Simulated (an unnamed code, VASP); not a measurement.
C11O in VASP and in the unnamed code

The input INCAR:

```
PREC = Accurate
ENCUT = 520
EDIFF = 1E-6
ISMEAR = 0
SIGMA = 0.05
LREAL = False
LASPH = True
NELM = 80
ALGO = Normal
ISIF = 2
LWAVE = False
LCHARG = False
LDIPOL = True
IDIPOL = 3
DIPOL = 0.5 0.5 0.319
GGA = PE
IVDW = 12
NBANDS = 37
```

Contents of KPOINTS:

```
Automatic mesh
0
Gamma
  8 7 1
```

File POSCAR:

```
C11O
1.0
    3.6473242347      0.0000000000      0.0000000000
   -1.6658829406      3.9310150970      0.0000000000
    0.0000000000      0.0000000000     23.1809581692
C O
11 1
Direct
    0.5001799340      0.3333933113      0.1725554212
    0.4998200660      0.6666066887      0.1725554212
    0.5001799340      0.8333933113      0.2257231425
    0.4998200660      0.1666066887      0.2257231425
    0.5000212331      0.3353169669      0.2788716798
    0.4999787669      0.6646830331      0.2788716798
    0.5001286273      0.8366480408      0.3322552327
    0.4998713727      0.1633519592      0.3322552327
    0.4997623703      0.3544335274      0.3809574266
    0.5002376297      0.6455664726      0.3809574266
    1.2497623703      1.1044335274      0.5470420194
    1.2497623703      1.1044335274      0.4974323358
```

Input for the unnamed code:

```yaml
crystal:
  lattice:
    - [3.6473242347, 0.0, 0.0]
    - [-1.6658829406, 3.931015097, 0.0]
    - [0.0, 0.0, 23.1809581692]
  atoms:
    - { symbol: C, position: [0.500179934, 0.3333933113, 0.1725554212] }
    - { symbol: C, position: [0.499820066, 0.6666066887, 0.1725554212] }
    - { symbol: C, position: [0.500179934, 0.8333933113, 0.2257231425] }
    - { symbol: C, position: [0.499820066, 0.1666066887, 0.2257231425] }
    - { symbol: C, position: [0.5000212331, 0.3353169669, 0.2788716798] }
    - { symbol: C, position: [0.4999787669, 0.6646830331, 0.2788716798] }
    - { symbol: C, position: [0.5001286273, 0.8366480408, 0.3322552327] }
    - { symbol: C, position: [0.4998713727, 0.1633519592, 0.3322552327] }
    - { symbol: C, position: [0.4997623703, 0.3544335274, 0.3809574266] }
    - { symbol: C, position: [0.5002376297, 0.6455664726, 0.3809574266] }
    - { symbol: O, position: [1.2497623703, 1.1044335274, 0.4974323358] }
    - { symbol: C, position: [1.2497623703, 1.1044335274, 0.5470420194] }
basis:
  ecutwfc: 420
kpoints:
  mp_grid: { grid: [8, 7, 1] }
hamiltonian:
  xc: pbe
  pseudopotentials: { kind: paw, paw: { folder: soft_1 } }
  dispersion: d3bj
scf:
  occupations: { method: gaussian, width: 0.05 }
output:
  forces: true
  eigenvalues: true
  write_density: true
  write_potential: true
  elf: true
  volumetric_format: npy
efield:
  axis: 3
  dipole_correction: true
  ramp_width: 0.04
```

Alike in both runs: task single point; functional PBE; dispersion D3(BJ); k mesh 8 × 7 × 1; occupations gaussian, width 0.05 eV; no spin polarisation.

```csv
,VASP,unnamed code
version,VASP 6.6.1,unnamed code
potentials or method,"VASP PAW PBE potentials, release 64 (C, O)","scalar-relativistic, plane waves, PAW"
plane-wave cutoff (eV),520,420
valence electrons in the cell,50,50
```

```tsv
	VASP	unnamed code	unnamed code less VASP
gap on the k mesh at the Fermi level (eV)	none	none	-
rms of the force components (eV/Å)	1.633	1.671	+0.0380
```

A gap of «none» marks a metal or a gap that the smearing closes. The unnamed code's warnings: xc potential rough in thin density.

Noted on VASP's run: the standard files for N, O and F lose accuracy on very short bonds.

Run times:

|  | VASP | unnamed code |
| --- | --- | --- |
| wall time | not given | 49 s |
| run on | 1 core | 1 thread |
| processor | Intel Xeon 6975P-C (Granite Rapids) | Arm Neoverse V2 |
| launch command | `mpirun -np 1 vasp_std > vasp.out` | `dft run input.yaml --threads 1 --pin off --max-ram 3072MiB --backend cpu --events-out ev --progress --plain --runs-dir out` |

Each time is that of a single run on a host shared with other jobs, which can slow it. A time includes anything else that the run computed. The unnamed code was a development build. These times show the scale of the cost.
